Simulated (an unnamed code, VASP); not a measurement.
**Two plane-wave programs on ScAl3**

```
CELL_PARAMETERS angstrom
5.77824 0.00000 0.00000
-2.88912 5.00410 0.00000
0.00000 0.00000 18.71794
ATOMIC_POSITIONS crystal
Al 0.49600 0.50400 0.36839
Al 0.49600 0.99201 0.36839
Al 0.00799 0.50400 0.36839
Al 0.16667 0.83333 0.50000
Al 0.16667 0.33333 0.50000
Al 0.66667 0.83333 0.50000
Al 0.83733 0.16267 0.63161
Al 0.83733 0.67466 0.63161
Al 0.32534 0.16267 0.63161
Sc 0.00000 0.00000 0.37611
Sc 0.66667 0.33333 0.50000
Sc 0.33333 0.66667 0.62389
```

Alike in both runs: functional r2SCAN; k mesh 9 × 9 × 1; occupations methfessel-paxton of order 1, width 0.1 eV; no spin polarisation.

The unnamed code relaxed the structure, and its values are those at the end. VASP's run is a single point on that final structure, the one shown.

```csv
,VASP,unnamed code
version,VASP 6.6.1,unnamed code
potentials or method,"VASP PAW PBE potentials, release 64 (Al, Sc_sv), cutoff 440 eV","scalar-relativistic, plane waves, PAW"
valence electrons in the cell,60,60
```

|  | VASP | unnamed code | unnamed code less VASP |
| --- | --- | --- | --- |
| gap on the k mesh at the Fermi level (eV) | none | none | - |
| rms of the force components (eV/Å) | 0.004 | 0.000 | -0.0035 |

VASP's potentials were made for PBE, not for r2SCAN. A gap of «none» marks a metal or a gap that the smearing closes. The unnamed code's warnings: structure snapped to symmetry.

Run times:

|  | unnamed code | VASP |
| --- | --- | --- |
| wall time | 80 s | not given |
| run on | 4 threads | 1 core |
| processor | Intel Xeon Platinum 8259CL (Skylake/Cascade Lake) | Intel Xeon 8259CL |
| launch command | `dft run input.yaml --threads 4 --pin off --max-ram 10240MiB --backend cpu --events-out ev --progress --plain --runs-dir out` | `mpirun -np 1 vasp_std > vasp.out` |

Each run was timed once on a host shared with other jobs, which can slow it. The unnamed code's time covers its whole relaxation, of 5 steps. The unnamed code was a development build.
